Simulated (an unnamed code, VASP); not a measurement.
C: VASP beside the unnamed code

The input INCAR:

```
SYSTEM = C
PREC = Accurate
ENCUT = 520
EDIFF = 1E-6
ISMEAR = 0
SIGMA = 0.15
LREAL = .FALSE.
LASPH = .TRUE.
NELM = 60
ALGO = Normal
ISIF = 2
LWAVE = .FALSE.
LCHARG = .FALSE.
GGA = PE
IVDW = 12
NBANDS = 16
```

File KPOINTS:

```
Automatic mesh
0
G
  18 18 6
  0 0 0
```

Contents of POSCAR:

```
C
1.0
    2.4649495834     -0.3697424375      0.0000000000
   -1.5526811355      2.3195801770      0.0000000000
    0.0000000000      0.0000000000      6.4262212842
C
4
Direct
    0.0000000000      0.0000000000      0.0025000000
    0.0000000000      0.0000000000      0.5025000000
    0.3333333333      0.6666666667      0.0025000000
    0.6666666667      0.3333333333      0.5025000000
```

Input for the unnamed code:

```yaml
crystal:
  lattice:
    - [2.4649495834, -0.3697424375, 0.0]
    - [-1.5526811355, 2.319580177, 0.0]
    - [0.0, 0.0, 6.4262212842]
  atoms:
    - { symbol: C, position: [0.0, 0.0, 0.0025] }
    - { symbol: C, position: [0.0, 0.0, 0.5025] }
    - { symbol: C, position: [0.3333333333, 0.6666666667, 0.0025] }
    - { symbol: C, position: [0.6666666667, 0.3333333333, 0.5025] }
basis:
  ecutwfc: 520.0
kpoints:
  mp_grid: { grid: [18, 18, 6] }
hamiltonian:
  xc: pbe
  pseudopotentials: { kind: paw, paw: { folder: soft_1 } }
  dispersion: d3bj
scf:
  occupations: { method: gaussian, width: 0.15 }
output:
  forces: true
  stress: true
  eigenvalues: true
```

Change from the starting cell: engineering shear strain xy -0.3000, normal strain along z -0.0467.

Alike in both runs: task single point; functional PBE; dispersion D3(BJ); k mesh 18 × 18 × 6; occupations gaussian, width 0.15 eV; no spin polarisation.

|  | VASP | unnamed code |
| --- | --- | --- |
| version | VASP 6.6.1 | unnamed code |
| potentials or method | VASP PAW PBE potentials, release 64 (C) | scalar-relativistic, plane waves, PAW |
| plane-wave cutoff (eV) | 520 | 520 |
| valence electrons in the cell | 16 | 16 |

```tsv
	VASP	unnamed code	unnamed code less VASP
gap on the k mesh at the Fermi level (eV)	0.15	0.15	-0.001
least direct gap on the mesh (eV)	0.16	0.17	+0.005
pressure (GPa)	38.3	37.7	-0.64
traceless stress, the component that is largest in VASP (GPa)	148.68	148.22	-0.464
rms of the force components (eV/Å)	3.049	3.006	-0.0433
```

Atom by atom the forces differ by 0.050 eV/Å (rms over components). Both programs put the cell under a high pressure, so it lies far from rest at this level.

How long it took:

|  | VASP | unnamed code |
| --- | --- | --- |
| wall time | not given | 12 s |
| run on | 1 core | 2 threads |
| processor | AMD EPYC 9R45 (Zen 5) | Arm Neoverse V1 |
| launch command | `mpirun -np 1 vasp_std > vasp.out` | `dft run input.yaml --threads 2 --pin off --max-ram 4096MiB --backend cpu --events-out ev --progress --plain --runs-dir out` |

Each run was timed once on a host shared with other jobs, which can slow it. A run may also have computed things that aren't shown. The unnamed code was a development build. These times show the scale of the cost.
